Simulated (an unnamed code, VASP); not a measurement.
One calculation of NaI, two programs

The input POSCAR:

```
NaI
1.0
    0.0000000000      3.1974233064      3.2458691141
    3.1974233064      0.0000000000      3.2458691141
    3.1974233064      3.1974233064      0.0000000000
Na I
1 1
Direct
    0.0000000000      0.0000000000      0.0000000000
    0.5000000000      0.5000000000      0.5000000000
```

File INCAR.step1:

```
SYSTEM = NaI
  PREC = Accurate
  ENCUT = 520
  EDIFF = 1E-5
  ISMEAR = 0
  SIGMA = 0.01
  LREAL = .FALSE.
  LASPH = .TRUE.
  NELM = 60
  ALGO = Normal
  ISIF = 2
  LWAVE = .TRUE.
  LCHARG = .FALSE.
  NBANDS = 14
  GGA = PE
  KPAR = 2
```

Contents of INCAR.step2:

```
SYSTEM = NaI
  PREC = Accurate
  ENCUT = 520
  EDIFF = 1E-6
  ISMEAR = 0
  SIGMA = 0.01
  LREAL = .FALSE.
  LASPH = .TRUE.
  NELM = 60
  ALGO = Normal
  ISIF = 2
  LWAVE = .FALSE.
  LCHARG = .FALSE.
  GGA = PE
  LHFCALC = .TRUE.
  HFSCREEN = 0.2079
  PRECFOCK = Normal
  NBANDS = 14
  ISTART = 1
  KPAR = 2
```

KPOINTS

```
regular mesh
0
G
  6 6 6
  0 0 0
```

Input for the unnamed code:

```yaml
crystal:
  lattice:
    - [0.0, 3.1974233064, 3.2458691141]
    - [3.1974233064, 0.0, 3.2458691141]
    - [3.1974233064, 3.1974233064, 0.0]
  atoms:
    - { symbol: Na, position: [0.0, 0.0, 0.0] }
    - { symbol: I, position: [0.5, 0.5, 0.5] }
kpoints:
  mp_grid: { grid: [6, 6, 6] }
  band_path:
    path:
      - [0.0, 0.0, 0.0]
      - [0.5, 0.0, 0.5]
      - [0.625, 0.25, 0.625]
      - [0.375, 0.375, 0.75]
      - [0.5, 0.5, 0.5]
      - [0.5, 0.25, 0.75]
    npoints: 1
hamiltonian:
  xc: hse06
scf:
  occupations: { method: fixed }
  n_extra_bands: 4
output:
  forces: true
  stress: true
  eigenvalues: true
```

Change from the starting cell: epitaxial_xy strain -1.0%.

Alike in both runs: task single point; functional HSE06; k mesh 6 × 6 × 6; no spin polarisation.

|  | VASP | unnamed code |
| --- | --- | --- |
| version | VASP 6.6.1 | unnamed code |
| potentials or method | VASP PAW PBE potentials, release 64 (Na_pv, I) | plane waves, PAW |
| plane-wave cutoff (eV) | 520 | 420 |
| occupations | gaussian, width 0.01 eV | fixed |
| valence electrons in the cell | 14 | 26 |

The unnamed code gave:

```
gap on the k mesh at the Fermi level (eV)                     : 4.72
pressure (GPa)                                                : 0.5
traceless stress, the component that is largest in VASP (GPa) : -0.27
```

Problem. Estimate VASP's values.

Solution. gap on the k mesh at the Fermi level (eV): 4.70; pressure (GPa): 0.5; traceless stress, the component that is largest in VASP (GPa): -0.27.

VASP's potentials hold 14 valence electrons a cell and the unnamed code's 26, so a difference there can come from the potentials and not from the codes. The unnamed code's warnings: stress exchange threshold loose, stress scf threshold loose.

Spin-orbit coupling is off throughout.

Run times:

|  | unnamed code | VASP |
| --- | --- | --- |
| wall time | 64 s | not given |
| run on | 2 threads | 2 cores (one MPI rank each) |
| processor | Arm Neoverse V2 | AMD EPYC 9R45 (Zen 5) |
| launch command | `dft run input.yaml --threads 2 --pin off --max-ram 2211MiB --backend cpu --events-out ev --progress --plain --runs-dir out` | `mpirun -np 2 vasp_std > vasp.out` |

Each time is that of a single run on a shared host, so it is rough. A run may also have computed things that aren't shown. The unnamed code was a development build. These times show the scale of the cost.
